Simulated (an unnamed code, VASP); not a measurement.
CuAu: VASP beside the unnamed code

```xyz
2
Lattice="2.7713 0.0000 0.0000 0.0000 2.7713 0.0000 0.0000 0.0000 3.5863" Properties=species:S:1:pos:R:3 pbc="T T T"
Cu    1.3857    1.3857    1.7931
Au    0.0000    0.0000    0.0000
```

Alike in both runs: functional LDA; k mesh 11 × 11 × 9; occupations fermi-dirac, width 0.1 eV; no spin polarisation.

The unnamed code relaxed the structure, and its values are those at the end. VASP's run is a single point on that final structure, the one shown.

|  | VASP | unnamed code |
| --- | --- | --- |
| version | VASP 6.6.1 | unnamed code |
| potentials or method | VASP PAW LDA potentials, release 64 (Cu, Au), cutoff 520 eV | PAW plane waves |
| valence electrons in the cell | 22 | 38 |

|  | VASP | unnamed code | unnamed code less VASP |
| --- | --- | --- | --- |
| gap on the k mesh at the Fermi level (eV) | none | none | - |
| pressure (GPa) | 0.5 | 0.0 | -0.47 |

LDA's correlation is that of Perdew and Zunger in VASP and of Perdew and Wang (1992) in the unnamed code. A gap of «none» marks a metal or a gap that the smearing closes. VASP's potentials hold 22 valence electrons a cell and the unnamed code's 38, so a difference there can come from the potentials and not from the codes.

Neither program's run includes spin-orbit coupling.

Time and hardware:

- unnamed code: 18 s of wall time on 2 threads of an Arm Neoverse V1, started by `dft run input.yaml --threads 2 --pin off --max-ram 5632MiB --backend cpu --events-out ev --progress --plain --runs-dir out`.

Each run was timed once on a shared host, so it is rough. The unnamed code's time covers its whole relaxation, of 8 steps. The unnamed code was a development build. These times show the scale of the cost.
